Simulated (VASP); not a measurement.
In2Bi, 3 atoms in the cell. Symmetry: P6/mmm, No. 191, hexagonal system. Conventional cell: a = 5.722 Å, b = 5.722 Å, c = 3.373 Å, α = 90.00°, β = 90.00°, γ = 120.00°. In (site symmetry -6m2) has 5 In at 3.30 to 3.37 Å and 6 Bi at 3.71 Å within 4.3 Å. Within 4.4 Å of Bi (site symmetry 6/mmm) lie 2 Bi at 3.37 Å and 12 In at 3.71 Å. 

* Program: VASP 6.6.1
* Task: single point
* Functional: LDA
* Potentials or basis: VASP PAW LDA potentials, release 64 (In_d, Bi_d)
* Cutoff: 520 eV
* k mesh: 6 × 6 × 9
* Occupations: methfessel-paxton, width 0.1 eV
* Spin: no spin polarisation
* Dipole correction: no
* Further INCAR settings: ALGO = Normal; EDIFF = 1e-07; NBANDS = 28

Potentials or basis: VASP PAW LDA potentials, release 64 (In_d, Bi_d).

Run with:

```bash
$ cat potpaw_LDA.64/In_d/POTCAR potpaw_LDA.64/Bi_d/POTCAR > POTCAR
$ mpirun -np 1 vasp_std > vasp.out
```

Hardware: 1 thread of Oxide Virtual Turin-like Processor, on a shared host.

Problem. Estimate the wall time of this run.

Solution. It took 70 s on 1 thread of Oxide Virtual Turin-like Processor (shared host), peak memory 0.21 GiB. Counts: scf iterations 12, k points 35.
